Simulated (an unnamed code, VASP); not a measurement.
## Two plane-wave programs on LiH

The input POSCAR:

```
LiH
1.0
    3.2558279722      0.0488374196      0.0000000000
   -1.5856195400      2.7952110245      0.0000000000
    0.0000000000      0.0000000000      4.0684430029
Li H
2 2
Direct
    0.3299832932      0.6668291668     -0.0625000000
    0.6700167068      0.3331708332      0.4375000000
    0.3294235756      0.6668354900      0.4375000000
    0.6705764244      0.3331645100      0.9375000000
```

The input INCAR.step1:

```
  PREC = Accurate
  ENCUT = 520
  EDIFF = 1E-5
  ISMEAR = 0
  SIGMA = 0.01
  LREAL = F
  LASPH = T
  NELM = 100
  ALGO = Normal
  ISIF = 2
  LWAVE = T
  NBANDS = 12
  GGA = PE
```

File INCAR.step2:

```
  PREC = Accurate
  ENCUT = 520
  EDIFF = 1E-6
  ISMEAR = 0
  SIGMA = 0.01
  LREAL = F
  LASPH = T
  NELM = 100
  ALGO = Normal
  ISIF = 2
  LWAVE = F
  LCHARG = T
  GGA = PE
  LHFCALC = T
  HFSCREEN = 0.2079
  PRECFOCK = Normal
  LELF = T
  LVHAR = T
  NBANDS = 12
  ISTART = 1
```

File KPOINTS:

```
Automatic mesh
0
Gamma
  6 6 4
```

Input for the unnamed code:

```yaml
crystal:
  lattice:
    - [3.2558279722, 0.0488374196, 0.0]
    - [-1.58561954, 2.7952110245, 0.0]
    - [0.0, 0.0, 4.0684430029]
  atoms:
    - { symbol: Li, position: [0.3299832932, 0.6668291668, -0.0625] }
    - { symbol: Li, position: [0.6700167068, 0.3331708332, 0.4375] }
    - { symbol: H, position: [0.3294235756, 0.66683549, 0.4375] }
    - { symbol: H, position: [0.6705764244, 0.33316451, 0.9375] }
kpoints:
  mp_grid: { grid: [6, 6, 4] }
  band_path:
    path:
      - [0.0, 0.0, 0.0]
      - [0.5, 0.0, 0.0]
      - [0.3333333333, 0.3333333333, 0.0]
      - [0.0, 0.0, 0.5]
      - [0.5, 0.0, 0.5]
      - [0.3333333333, 0.3333333333, 0.5]
      - [0.333333, 0.341146, 0.0]
    npoints: 1
hamiltonian:
  xc: hse06
scf:
  occupations: { method: fixed }
  n_extra_bands: 5
output:
  forces: true
  stress: true
  eigenvalues: true
  write_density: true
  write_potential: true
  elf: true
  volumetric_format: npy
```

Change from the starting cell: shear_xy strain +3.0%.

Alike in both runs: task single point; functional HSE06; k mesh 6 × 6 × 4; no spin polarisation.

|  | VASP | unnamed code |
| --- | --- | --- |
| version | VASP 6.6.1 | unnamed code |
| potentials or method | VASP PAW PBE potentials, release 64 (Li_sv, H) | plane waves, PAW |
| plane-wave cutoff (eV) | 520 | 420 |
| occupations | gaussian, width 0.01 eV | fixed |
| valence electrons in the cell | 8 | 8 |

```csv
,VASP,unnamed code,unnamed code less VASP
gap on the k mesh at the Fermi level (eV),2.74,2.74,+0.003
```

The unnamed code's warnings: stress exchange threshold loose, stress scf threshold loose.

Noted on VASP's run: the cutoff is under 1.25 times that of the potentials, so the pressure is a little rough.

Time and hardware:

|  | unnamed code | VASP |
| --- | --- | --- |
| wall time | 36 s | not given |
| run on | 2 threads | 1 core |
| processor | Intel Xeon Platinum 8375C (Ice Lake) | Intel Xeon Platinum 8259CL (Skylake/Cascade Lake) |
| launch command | `dft run input.yaml --threads 2 --pin off --max-ram 2211MiB --backend cpu --events-out ev --progress --plain --runs-dir out` | `mpirun -np 1 vasp_std > vasp.out` |

Each time is that of a single run on a host shared with other jobs, which can slow it. A run may also have computed things that aren't shown. The unnamed code was a development build.
